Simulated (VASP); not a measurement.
# Mo3H (P1) in VASP: single point with PBE

Aim: the single point of Mo3H with PBE.

Everything below comes from runs of VASP 6.6.1. Logs are shortened: lines on timing, memory, paths and dates and some standing lists are left out, and cuts for length are marked.

## Step 1: The cell of the first run

The typed cell holds 8 atoms: a = 4.817 Å, b = 4.817 Å, c = 4.817 Å, α = 90.00°, β = 90.00°, γ = 90.00°.

## Step 2: Single point, PBE

INCAR

```
ALGO = Normal
EDIFF = 1E-6
ENCUT = 400
GGA = PE
GGA_COMPAT = False
ISIF = 2
ISMEAR = -1
LASPH = True
LCHARG = False
LREAL = False
LWAVE = False
NBANDS = 53
NELM = 120
PREC = Accurate
SIGMA = 0.05
```

KPOINTS

```
k-points
0
Gamma
  3 3 3
```

POSCAR

```
Mo3H
1.0
    4.8169700000      0.0000000000      0.0000000000
    0.0000000000      4.8169700000      0.0000000000
    0.0000000000      0.0000000000      4.8169700000
Mo H
6 2
Direct
    0.2439687189      0.0041453445      0.5061706841
    0.4995920672      0.7511115909     -0.0013298816
    0.7473469837     -0.0039850778      0.4965712886
    0.4921643689      0.2455580998      0.0018596753
    0.0024853798      0.5025131981      0.7457378809
    0.0125950546      0.5013763839      0.2507275320
    0.0419929956     -0.0733122689     -0.0509797653
    0.5328922538      0.4954120536      0.4227425124
```

Potentials or basis: VASP PAW PBE potentials, release 64 (Mo_sv, H).

Launch:

```bash
> cat potpaw_PBE.64/Mo_sv/POTCAR potpaw_PBE.64/H/POTCAR > POTCAR
> mpirun -np 1 vasp_std > vasp.out
```

OUTCAR:

```text
EDIFF = 1E-6
   ENCUT = 400
   GGA = PE
   ISIF = 2
   ISMEAR = -1
   LASPH = True
   LREAL = False
   NELM = 120
   PREC = Accurate

 ion  position               nearest neighbor table
   1  0.244  0.004  0.506-   3 2.39   3 2.43   5 2.91   4 2.91   6 2.91   5 2.92   6 2.94   2 2.94
                             4 2.95   2 3.00
   2  0.500  0.751  0.999-   4 2.38   4 2.44   6 2.90   3 2.93   1 2.94   5 2.94   3 2.94   5 2.96
                             1 3.00   6 3.00
   3  0.747  0.996  0.497-   1 2.39   1 2.43   2 2.93   5 2.93   4 2.94   2 2.94   6 2.95   4 2.98
                             5 2.98   6 2.99
   4  0.492  0.246  0.002-   2 2.38   2 2.44   6 2.88   1 2.91   5 2.94   3 2.94   1 2.95   3 2.98
                             5 3.02   6 3.04
   5  0.002  0.503  0.746-   6 2.38   6 2.43   1 2.91   1 2.92   3 2.93   4 2.94   2 2.94   2 2.96
                             3 2.98   4 3.02
   6  0.013  0.501  0.251-   5 2.38   5 2.43   4 2.88   2 2.90   1 2.91   1 2.94   3 2.95   3 2.99
                             2 3.00   4 3.04
   7  0.042  0.927  0.949-
   8  0.533  0.495  0.423-

  LATTYP: Found a simple cubic cell.
 ALAT       =     4.8169700000

  Lattice vectors:

 A1 = (   4.8169700000,   0.0000000000,   0.0000000000)
 A2 = (   0.0000000000,   4.8169700000,   0.0000000000)
 A3 = (   0.0000000000,   0.0000000000,   4.8169700000)

Analysis of symmetry for initial positions (statically):
=====================================================================
 Subroutine PRICEL returns:
 Original cell was already a primitive cell.

 Routine SETGRP: Setting up the symmetry group for a
 simple cubic supercell.

 Subroutine GETGRP returns: Found  1 space group operations
 (whereof  1 operations were pure point group operations)
 out of a pool of 48 trial point group operations.

The static configuration has the point symmetry C_1 .

Analysis of symmetry for dynamics (positions and initial velocities):
=====================================================================
 Subroutine PRICEL returns:
 Original cell was already a primitive cell.

 Routine SETGRP: Setting up the symmetry group for a
 simple cubic supercell.

 Subroutine GETGRP returns: Found  1 space group operations
 (whereof  1 operations were pure point group operations)
 out of a pool of 48 trial point group operations.

The dynamic configuration has the point symmetry C_1 .

 Subroutine INISYM returns: Found  1 space group operations
 (whereof  1 operations are pure point group operations),
 and found     1 'primitive' translations

----------------------------------------------------------------------------------------

                                     Primitive cell

  volume of cell :     111.7691

  direct lattice vectors                    reciprocal lattice vectors
     4.816970000  0.000000000  0.000000000     0.207599383  0.000000000  0.000000000
     0.000000000  4.816970000  0.000000000     0.000000000  0.207599383  0.000000000
     0.000000000  0.000000000  4.816970000     0.000000000  0.000000000  0.207599383

  length of vectors
     4.816970000  4.816970000  4.816970000     0.207599383  0.207599383  0.207599383

  position of ions in fractional coordinates (direct lattice)
     0.243968719  0.004145345  0.506170684
     0.499592067  0.751111591  0.998670118
     0.747346984  0.996014922  0.496571289
     0.492164369  0.245558100  0.001859675
     0.002485380  0.502513198  0.745737881
     0.012595055  0.501376384  0.250727532
     0.041992996  0.926687731  0.949020235
     0.532892254  0.495412054  0.422742512

  ion indices of the primitive-cell ions
   primitive index   ion index
                 1           1
                 2           2
                 3           3
                 4           4
                 5           5
                 6           6
                 7           7
                 8           8

----------------------------------------------------------------------------------------

 KPOINTS: k-points

Automatic generation of k-mesh.
 Grid dimensions read from file:
 generate k-points for:    3    3    3

 Generating k-lattice:

  Cartesian coordinates                     Fractional coordinates (reciprocal lattice)
     0.069199794  0.000000000  0.000000000     0.333333333  0.000000000  0.000000000
     0.000000000  0.069199794  0.000000000     0.000000000  0.333333333  0.000000000
     0.000000000  0.000000000  0.069199794     0.000000000  0.000000000  0.333333333

  Length of vectors
     0.069199794  0.069199794  0.069199794

  Shift w.r.t. Gamma in fractional coordinates (k-lattice)
     0.000000000  0.000000000  0.000000000

 Subroutine IBZKPT returns following result:
 ===========================================

 Found     14 irreducible k-points:

 Following reciprocal coordinates:
            Coordinates               Weight
  0.000000  0.000000  0.000000      1.000000
  0.333333  0.000000  0.000000      2.000000
  0.000000  0.333333  0.000000      2.000000
  0.000000  0.000000  0.333333      2.000000
  0.333333  0.333333  0.000000      2.000000
  0.000000  0.333333  0.333333      2.000000
  0.333333  0.000000  0.333333      2.000000
 -0.333333  0.333333  0.000000      2.000000
 -0.333333  0.000000  0.333333      2.000000
  0.000000 -0.333333  0.333333      2.000000
  0.333333  0.333333  0.333333      2.000000
 -0.333333  0.333333  0.333333      2.000000
 -0.333333 -0.333333  0.333333      2.000000
  0.333333 -0.333333  0.333333      2.000000
   k-points           NKPTS =     14   k-points in BZ     NKDIM =     14   number of bands    NBANDS=     53
   number of dos      NEDOS =    301   number of ions     NIONS =      8
   total plane-waves  NPLWV =  32768
   dimension x,y,z NGX =    32 NGY =   32 NGZ =   32
   dimension x,y,z NGXF=    64 NGYF=   64 NGZF=   64
   ions per type =               6   2
   NGX,Y,Z   is equivalent  to a cutoff of  11.04, 11.04, 11.04 a.u.
   NGXF,Y,Z  is equivalent  to a cutoff of  22.09, 22.09, 22.09 a.u.
 SYSTEM =  unknown system
   PREC   = accura    normal or accurate (medium, high low for compatibility)
   ISTART =      0    job   : 0-new  1-cont  2-samecut
   ICHARG =      2    charge: 1-file 2-atom 10-const
   ISPIN  =      1    spin polarized calculation?
   LNONCOLLINEAR =      F non collinear calculations
   LSORBIT =      F    spin-orbit coupling
   LASPH  =      T    aspherical Exc in radial PAW
   ENCUT  =  400.0 eV  29.40 Ry    5.42 a.u.   7.86  7.86  7.86*2*pi/ulx,y,z
   NELM   =    120;   NELMIN=  2; NELMDL= -5     # of ELM steps
   EDIFF  = 0.1E-05   stopping-criterion for ELM
   LREAL  =      F    real-space projection
   EDIFFG = 0.1E-04   stopping-criterion for IOM
   NSW    =      0    number of steps for IOM
   IBRION =     -1    ionic relax: 0-MD 1-quasi-New 2-CG
   NFREE  =      0    steps in history (QN), initial steepest desc. (CG)
   ISIF   =      2    stress and relaxation
   ISYM   =      2    0-nonsym 1-usesym 2-fastsym
   POTIM  = 0.5000    time-step for ionic-motion
   TEBEG  =    0.0;   TEEND  =   0.0 temperature during run
   PSTRESS=    0.0 pullay stress
   NELECT =      86.0000    total number of electrons
   NUPDOWN=      -1.0000    fix difference up-down
   EMIN   =  10.00;   EMAX   =-10.00  energy-range for DOS
   EFERMI =   0.00;   METHOD = LEGACY
   ISMEAR =    -1;   SIGMA  =   0.05  broadening in eV -4-tet -1-fermi 0-gaus
   EFERMI_NEDOS =   21; number of points for ismear=-14 and -15
   IALGO  =     38    algorithm
   IMIX   =      4    mixing-type and parameters
     AMIX     =   0.40;   BMIX     =  1.00
     AMIX_MAG =   1.60;   BMIX_MAG =  1.00
  volume/ion in A,a.u.               =      13.97        94.28
  Fermi-wavevector in a.u.,A,eV,Ry     =   1.500147  2.834866 30.619093  2.250440
  Thomas-Fermi vector in A             =   2.611685
   LORBIT       =      0    0 simple, 1 ext, 2 COOP (PROOUT), +10 PAW based schemes
   GGA     = PE    functional components
   LHFCALC =     F    Hartree Fock is set to
   AEXX    =    0.0000 exact exchange contribution
   IVDW    =     0    specifies the selected vdW correction
   LEPSILON=     F    determine dielectric tensor
   LRPA    =     F    only Hartree local field effects (RPA)
 non-spin polarized calculation
  energy-cutoff  :      400.00
  volume of cell :      111.77
 maximum number of plane-waves:      2040
   NGX = 15   NGY = 15   NGZ = 15

 number of electron      86.0000015 magnetization

 Free energy of the ion-electron system (eV)
  ---------------------------------------------------
  ext. energy  EPLUGINS =         0.00000000
  ---------------------------------------------------
  free energy    TOTEN  =       -66.95544665 eV

  energy without entropy =      -66.86198986  energy(sigma->0) =      -66.90871826

 E-fermi :   9.9163     XC(G=0): -12.4882

 val. band max:        9.9106688811   @ k =  -0.3333   0.3333   0.3333
 cond. band min:       9.9247869941   @ k =  -0.3333   0.0000   0.3333
 fundamental gap:      0.0141181130
 Fermi energy:         9.9162768592

 k-point     1 :       0.0000    0.0000    0.0000
  band No.  band energies     occupation
      1     -50.8958      2.00000
      2     -50.7656      2.00000
      3     -50.7513      2.00000
      4     -50.3841      2.00000
      5     -50.3782      2.00000
      6     -50.3671      2.00000
[... 45 lines left out ...]
     52      13.5522      0.00000
     53      13.6197      0.00000

 k-point     2 :       0.3333    0.0000    0.0000
  band No.  band energies     occupation
      1     -50.8532      2.00000
      2     -50.7903      2.00000
      3     -50.6709      2.00000
      4     -50.4736      2.00000
      5     -50.3839      2.00000
      6     -50.3774      2.00000
[... 45 lines left out ...]
     52      13.2900      0.00000
     53      13.5025      0.00000
[... 614 lines left out ...]
     52      12.5405      0.00000
     53      12.7376      0.00000

 k-point    14 :       0.3333   -0.3333    0.3333
  band No.  band energies     occupation
      1     -50.7378      2.00000
      2     -50.6944      2.00000
      3     -50.6799      2.00000
      4     -50.4967      2.00000
      5     -50.4871      2.00000
      6     -50.4686      2.00000
[... 45 lines left out ...]
     52      12.5503      0.00000
     53      12.6862      0.00000

------------------------ aborting loop because EDIFF is reached ----------------------------------------

  FORCE on cell =-STRESS in cart. coord.  units (eV):
  Direction    XX          YY          ZZ          XY          YZ          ZX
  --------------------------------------------------------------------------------------
  -------------------------------------------------------------------------------------
  Total       -3.5798577     -3.6027057     -3.0898414     -0.4428921      0.2161897     -0.3717795
  in kB      -51.3162035    -51.6437232    -44.2919655     -6.3487275      3.0990159     -5.3293498
  external PRESSURE =     -49.0839641 kB  Pullay stress =       0.0000000 kB

 VOLUME and BASIS-vectors are now :
 -----------------------------------------------------------------------------
  energy-cutoff  :      400.00
  volume of cell :      111.77
      direct lattice vectors                 reciprocal lattice vectors
     4.816970000  0.000000000  0.000000000     0.207599383  0.000000000  0.000000000
     0.000000000  4.816970000  0.000000000     0.000000000  0.207599383  0.000000000
     0.000000000  0.000000000  4.816970000     0.000000000  0.000000000  0.207599383

 POSITION                                       TOTAL-FORCE (eV/Angst)
 -----------------------------------------------------------------------------------
      1.17519      0.01997      2.43821        -0.031290     -0.140712      0.190095
      2.40652      3.61808      4.81056        -0.303098      0.036547      0.334716
      3.59995      4.79777      2.39197        -0.150825      0.165535      0.140790
      2.37074      1.18285      0.00896         0.239068      0.216486      0.242690
      0.01197      2.42059      3.59220        -0.072997      0.319244      0.285527
      0.06067      2.41511      1.20775        -0.408590      0.107563      0.121375
      0.20228      4.46383      4.57140         0.463741     -0.713340     -0.442841
      2.56693      2.38638      2.03634         0.263991      0.008678     -0.872353
 -----------------------------------------------------------------------------------
    total drift:                                0.000971     -0.000037      0.000587

  FREE ENERGIE OF THE ION-ELECTRON SYSTEM (eV)
  ---------------------------------------------------
  free  energy   TOTEN  =       -66.9554466539 eV

  energy  without entropy=      -66.8619898590  energy(sigma->0) =      -66.90871826
```

Run time: 61 s. Hardware: 1 thread of Intel Xeon 8481C, shared host; peak memory 0.2 GiB.

Results:

```
Free energy            : -66.9554 eV
Pressure               : -4.9 GPa
Largest force          : 0.959 eV/Å
Band gap on the k mesh : zero (bands 43 and 44 overlap by 0.26 eV)
```

Forces in eV/Å, atoms in the order of the input:
```
Mo  -0.031 -0.141  0.190
Mo  -0.303  0.037  0.335
Mo  -0.151  0.166  0.141
Mo   0.239  0.216  0.243
Mo  -0.073  0.319  0.286
Mo  -0.409  0.108  0.121
H    0.464 -0.713 -0.443
H    0.264  0.009 -0.872
```

Stress tensor (GPa, compression positive):
```
-5.13 -0.63 -0.53
-0.63 -5.16  0.31
-0.53  0.31 -4.43
```

Caveat: the k points lie up to 0.43 Å⁻¹ apart.
